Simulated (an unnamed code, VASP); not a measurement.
**Two plane-wave programs on Ir**

The input INCAR:

```
ALGO = Fast
EDIFF = 1E-6
ENCUT = 520
GGA = PS
ISIF = 2
ISMEAR = 0
LASPH = True
LCHARG = False
LREAL = False
LWAVE = False
NBANDS = 16
NELM = 80
PREC = Accurate
SIGMA = 0.15
```

Contents of KPOINTS:

```
k-points
0
Gamma
  18 18 12
```

File POSCAR:

```
Ir
1.0
    2.6413227788      0.0000000000      0.0000000000
   -1.3206613894      2.2874526260      0.0000000000
    0.0000000000      0.0000000000      4.1053068000
Ir
2
Direct
    0.6666666667      0.3333333333      0.7500000000
    0.3333333333      0.6666666667      0.2500000000
```

Input for the unnamed code:

```yaml
crystal:
  lattice:
    - [2.6413227788, 0.0, 0.0]
    - [-1.3206613894, 2.287452626, 0.0]
    - [0.0, 0.0, 4.1053068]
  atoms:
    - { symbol: Ir, position: [0.6666666667, 0.3333333333, 0.75] }
    - { symbol: Ir, position: [0.3333333333, 0.6666666667, 0.25] }
basis:
  ecutwfc: 420
kpoints:
  mp_grid: { grid: [18, 18, 12] }
hamiltonian:
  xc: pbesol
scf:
  occupations: { method: gaussian, width: 0.15 }
output:
  forces: true
  stress: true
  eigenvalues: true
```

Change from the starting cell: strain -0.040 along x and y, -0.080 along z, atoms carried along.

Alike in both runs: task single point; functional PBEsol; k mesh 18 × 18 × 12; occupations gaussian, width 0.15 eV; no spin polarisation.

```csv
,VASP,unnamed code
version,VASP 6.6.1,unnamed code
potentials or method,"VASP PAW PBE potentials, release 64 (Ir)","scalar-relativistic, plane waves, PAW"
plane-wave cutoff (eV),520,420
valence electrons in the cell,18,34
```

|  | VASP | unnamed code | unnamed code less VASP |
| --- | --- | --- | --- |
| gap on the k mesh at the Fermi level (eV) | none | none | - |
| pressure (GPa) | 72.5 | 69.9 | -2.58 |
| traceless stress, the component that is largest in VASP (GPa) | 20.44 | 20.26 | -0.184 |

VASP's potentials were made for PBE, not for PBEsol. A gap of «none» marks a metal or a gap that the smearing closes. Both programs put the cell under a high pressure, so it lies far from rest at this level. With one functional, cell and mesh, what is left measures potentials, basis and numerics. VASP's potentials hold 18 valence electrons a cell and the unnamed code's 34, so a difference there can come from the potentials and not from the codes.

Spin-orbit coupling is off throughout. Noted on VASP's run: the cell as given lies far from equilibrium.

Cost of the runs:

- unnamed code: 6.5 s of wall time on 1 thread of an Arm Neoverse V1, started by `dft run input.yaml --threads 1 --pin off --max-ram 2560MiB --backend cpu --events-out ev --progress --plain --runs-dir out`.

Each run was timed once on a host shared with other jobs, which can slow it. A time includes anything else that the run computed. The unnamed code was a development build. These times show the scale of the cost.
